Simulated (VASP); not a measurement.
A run of VASP 6.6.1:

INCAR

```
SYSTEM = Si14Ni16As
ALGO     = Normal         ! electronic algorithm
EDIFF    = 1E-6           ! SCF threshold, eV
ENCUT    = 520            ! plane-wave cutoff, eV
GGA      = PE             ! functional
GGA_COMPAT= .False.      
ISIF     = 2              ! what is computed and relaxed
ISMEAR   = 1              ! smearing method
LASPH    = .True.         ! aspherical terms in the spheres
LCHARG   = .False.        ! write CHGCAR
LREAL    = Auto         
LWAVE    = .False.        ! write WAVECAR
NBANDS   = 132            ! bands
NELM     = 120            ! most SCF steps
PREC     = Accurate       ! precision mode
SIGMA    = 0.1            ! smearing width, eV
```

Contents of KPOINTS:

```
k-points
0
Gamma
  2 2 2
  0 0 0
```

The input POSCAR:

```
Si14Ni16As
1.0
   -5.1384092200      3.3970616600      5.5985036000
    5.1384092200     -3.3970616600      5.5985036000
    5.1384092200      3.3970616600     -5.5985036000
Si As Ni
14 1 16
Direct
    0.1675170600      0.2002920200      0.7856246400
    0.1654801000      0.7074181000      0.2919980000
    0.6682470000      0.2020009900      0.2851650700
    0.3272096800      0.2936526500      0.2166551300
    0.8292300500      0.2900227200      0.7145568300
    0.8213184700      0.7892969200      0.2210824600
    0.3307090900      0.1091551000      0.5385404300
    0.3324286100      0.6181368400      0.0364793900
    0.8268923300      0.1160629300      0.0311673800
    0.8328846900      0.6174043100      0.5322387700
    0.1697956600      0.3858775900      0.4650086100
    0.1790749100      0.8891724800      0.9603667900
    0.6623409100      0.3708508600      0.9638446700
    0.6780359500      0.8908968800      0.4711816000
    0.6596029000      0.7036581600      0.7914891000
    0.4663173500      0.0915093000      0.8796705500
    0.4664061300      0.5971629800      0.3788201800
    0.9681921300      0.0958868500      0.3754966100
    0.9678567700      0.5981279000      0.8808539600
    0.0307933600      0.4015563400      0.1187806100
    0.0285927200      0.8999449500      0.6162100200
    0.5303967200      0.3928227900      0.6196843700
    0.5360219300      0.9006028500      0.1289205900
    0.0314914200      0.4095129900      0.6298158200
    0.0386445200      0.9135030900      0.1289972000
    0.5250562600      0.4073668800      0.1344378900
    0.5336475100      0.9105566500      0.6248575200
    0.4653642800      0.0868435200      0.3705632900
    0.4701735900      0.5738574700      0.8748226100
    0.9704434600      0.0893515600      0.8737372600
    0.9560989200      0.5781497300      0.3541391500
```

Potentials or basis: VASP PAW PBE potentials, release 64 (Si, As, Ni).

Command:

```sh
$ cat potpaw_PBE.64/Si/POTCAR potpaw_PBE.64/As/POTCAR potpaw_PBE.64/Ni/POTCAR > POTCAR
$ mpirun -np 1 vasp_std > vasp.out
```

Hardware: 1 thread of Intel Xeon 8259CL, with other jobs on the host.

Task: How long does it take, and how much memory?

Result: It took 32 min on 1 thread of Intel Xeon 8259CL, on a shared host, peak memory 0.74 GiB. Counts: scf iterations 22, k points 8.
